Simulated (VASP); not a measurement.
Set up this calculation in VASP 6.6.1, as the native input.

- Task: single point
- Functional: r2SCAN
- Potentials or basis: VASP PAW PBE potentials, release 64 (Ti_sv, O)
- Cutoff: 520 eV
- k mesh: 10 × 10 × 10
- Occupations: fermi-dirac, width 0.05 eV
- Spin: no spin polarisation
- Dipole correction: no
- Further INCAR settings: ALGO = Normal; EDIFF = 1e-07; NBANDS = 19

TiO2:

```xyz
3
Lattice="1.4873 0.8587 6.9347 -1.4873 0.8587 6.9347 0.0000 -1.7174 6.9347" Properties=species:S:1:pos:R:3 pbc="T T T"
Ti    0.0000    0.0000    0.0000
O     0.0000    0.0000    7.8958
O     0.0000    0.0000   12.9082
```

One way to write it, as run:

POSCAR

```
TiO2
1.0
    1.4872816960      0.8586824875      6.9346869804
   -1.4872816960      0.8586824875      6.9346869804
    0.0000000000     -1.7173649751      6.9346869804
Ti O
1 2
Direct
    0.0000000000      0.0000000000      0.0000000000
    0.3795330000      0.3795330000      0.3795330000
    0.6204670000      0.6204670000      0.6204670000
```

INCAR.step1

```
ALGO = Normal
EDIFF = 1E-4
ENCUT = 520
GGA = PE
ISMEAR = -1
LASPH = T
LCHARG = F
LREAL = F
LWAVE = T
NBANDS = 19
NELM = 80
PREC = Accurate
SIGMA = 0.05
```

INCAR.step2

```
ALGO = Normal
EDIFF = 1E-7
ENCUT = 520
ISIF = 2
ISMEAR = -1
ISTART = 1
LASPH = T
LCHARG = F
LMIXTAU = T
LREAL = F
LWAVE = F
METAGGA = R2SCAN
NBANDS = 19
NELM = 80
PREC = Accurate
SIGMA = 0.05
```

KPOINTS

```
k-points
0
Gamma
  10 10 10
```

Potentials or basis: VASP PAW PBE potentials, release 64 (Ti_sv, O).

Launch:

```bash
$ cat potpaw_PBE.64/Ti_sv/POTCAR potpaw_PBE.64/O/POTCAR > POTCAR
$ cp INCAR.step1 INCAR
$ mpirun -np 1 vasp_std > vasp.out
$ cp INCAR.step2 INCAR
$ mpirun -np 1 vasp_std > vasp.out
```

It gave:

```
Pressure               : 0.1 GPa
Largest force          : 0.051 eV/Å
Band gap on the k mesh : 3.16 eV (least direct gap 3.36 eV)
```

Caveat: the PAW data sets were made with another functional, which shifts forces and pressure a little.

Run time: 34 min on 1 thread of Intel(R) Xeon(R) 6975P-C (Granite Rapids), with other jobs on the host, peak memory 0.49 GiB.
